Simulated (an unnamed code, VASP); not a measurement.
**SiC: VASP beside the unnamed code**

```
C Si
1.0
     0.04508    1.84313    1.73960
     1.84313    0.04508    1.73960
     5.39456    5.39456   -1.63075
C Si
2 2
Direct
  0.97970 0.97970 0.03440
  0.27030 0.27030 0.09060
  0.04254 0.04254 0.38517
  0.20746 0.20746 0.73983
```

Alike in both runs: functional PBEsol; k mesh 20 × 20 × 6; occupations gaussian, width 0.1 eV; no spin polarisation.

The unnamed code relaxed the structure, and its values are those at the end. VASP's run is a single point on that final structure, the one shown.

|  | VASP | unnamed code |
| --- | --- | --- |
| version | VASP 6.6.1 | unnamed code |
| potentials or method | VASP PAW PBE potentials, release 64 (C, Si) | scalar-relativistic, plane waves, PAW |
| plane-wave cutoff (eV) | 600 | 420 |
| valence electrons in the cell | 16 | 16 |

|  | VASP | unnamed code | unnamed code less VASP |
| --- | --- | --- | --- |
| gap on the k mesh at the Fermi level (eV) | none | none | - |
| pressure (GPa) | 0.2 | 0.0 | -0.23 |
| rms of the force components (eV/Å) | 0.006 | 0.000 | -0.0062 |

VASP's potentials were made for PBE, not for PBEsol. A gap of «none» marks a metal or a gap that the smearing closes. The functional is the same, so the differences come from potentials, cutoffs and numerics.

Cost of the runs:

|  | VASP | unnamed code |
| --- | --- | --- |
| wall time | not given | 41 s |
| run on | 1 core | 2 threads |
| processor | virtual AMD Turin | Intel Xeon Platinum 8488C (Sapphire Rapids) |
| launch command | `mpirun -np 1 vasp_std > vasp.out` | `dft run input.yaml --threads 2 --pin off --max-ram 5120MiB --backend cpu --events-out ev --progress --plain --runs-dir out` |

Each time is that of a single run on a host shared with other jobs, which can slow it. The unnamed code's time covers its whole relaxation, of 6 steps. The unnamed code was a development build.
